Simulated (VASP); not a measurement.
Wanted: the native input for a VASP 6.6.1 run.

- Task: single point
- Functional: PBE
- Potentials or basis: VASP PAW PBE potentials, release 64 (La, Hg, As)
- Cutoff: 400 eV
- k mesh: 6 × 6 × 3
- Occupations: methfessel-paxton, width 0.0146 eV
- Spin: no spin polarisation
- Dipole correction: no
- k mesh for the DOS: 9 × 9 × 5
- Occupations for the DOS: tetrahedron
- Further INCAR settings: ALGO = Normal; EDIFF = 1e-06; NBANDS = 37

Crystal: LaHgAs.

```
CELL_PARAMETERS angstrom
4.30569 0.00000 0.00000
0.00000 4.30569 0.00000
0.00000 0.00000 8.77626
ATOMIC_POSITIONS crystal
La 0.00000 0.50000 0.29500
La 0.50000 0.00000 0.70500
Hg 0.00000 0.00000 0.00000
Hg 0.50000 0.50000 0.00000
As 0.00000 0.50000 0.64100
As 0.50000 0.00000 0.35900
```

These files were run (other wordings do the same):

POSCAR

```
LaHgAs
1.0
    4.3056880000      0.0000000000      0.0000000000
    0.0000000000      4.3056880000      0.0000000000
    0.0000000000      0.0000000000      8.7762610000
La Hg As
2 2 2
Direct
    0.0000000000      0.5000000000      0.2950000000
    0.5000000000      0.0000000000      0.7050000000
    0.0000000000      0.0000000000      0.0000000000
    0.5000000000      0.5000000000      0.0000000000
    0.0000000000      0.5000000000      0.6410000000
    0.5000000000      0.0000000000      0.3590000000
```

INCAR.step1

```
SYSTEM = LaHgAs
ALGO     = Normal         ! electronic algorithm
EDIFF    = 1E-6           ! SCF threshold, eV
ENCUT    = 400            ! plane-wave cutoff, eV
GGA      = PE             ! functional
GGA_COMPAT= .False.      
ISIF     = 2              ! what is computed and relaxed
ISMEAR   = 1              ! smearing method
LASPH    = .True.         ! aspherical terms in the spheres
LCHARG   = .True.         ! write CHGCAR
LMAXMIX  = 6              ! l up to which the mixer works
LORBIT   = 11             ! projections on sites
LREAL    = .False.        ! projectors in reciprocal space
LWAVE    = .False.        ! write WAVECAR
NBANDS   = 37             ! bands
NEDOS    = 2001           ! points of the DOS
NELM     = 200            ! most SCF steps
PREC     = Accurate       ! precision mode
SIGMA    = 0.0146         ! smearing width, eV
```

KPOINTS.step1

```
k-points
0
Gamma
  6 6 3
  0 0 0
```

INCAR.step2

```
SYSTEM = LaHgAs
ALGO     = Normal         ! electronic algorithm
EDIFF    = 1E-6           ! SCF threshold, eV
ENCUT    = 400            ! plane-wave cutoff, eV
GGA      = PE             ! functional
GGA_COMPAT= .False.      
ICHARG   = 11             ! starting density
ISIF     = 2              ! what is computed and relaxed
ISMEAR   = -5             ! smearing method
LASPH    = .True.         ! aspherical terms in the spheres
LCHARG   = .False.        ! write CHGCAR
LMAXMIX  = 6              ! l up to which the mixer works
LORBIT   = 10             ! projections on sites
LREAL    = .False.        ! projectors in reciprocal space
LWAVE    = .False.        ! write WAVECAR
NBANDS   = 37             ! bands
NEDOS    = 2001           ! points of the DOS
NELM     = 200            ! most SCF steps
PREC     = Accurate       ! precision mode
SIGMA    = 0.0146         ! smearing width, eV
```

KPOINTS.step2

```
k-points
0
Gamma
  9 9 5
  0 0 0
```

Potentials or basis: VASP PAW PBE potentials, release 64 (La, Hg, As).

Command:

```bash
$ cat potpaw_PBE.64/La/POTCAR potpaw_PBE.64/Hg/POTCAR potpaw_PBE.64/As/POTCAR > POTCAR
$ cp INCAR.step1 INCAR
$ cp KPOINTS.step1 KPOINTS
$ mpirun -np 1 vasp_std > vasp.out
$ cp INCAR.step2 INCAR
$ cp KPOINTS.step2 KPOINTS
$ mpirun -np 1 vasp_std > vasp.out
```

It gave:

```json
{
  "Valence electrons inside the program's atomic spheres": "La 8.51; Hg 10.50; As 2.79"
}
```

Wall time 4.5 min on 1 thread of Intel(R) Xeon(R) Processor (Emerald Rapids) (shared host), peak memory 0.33 GiB.
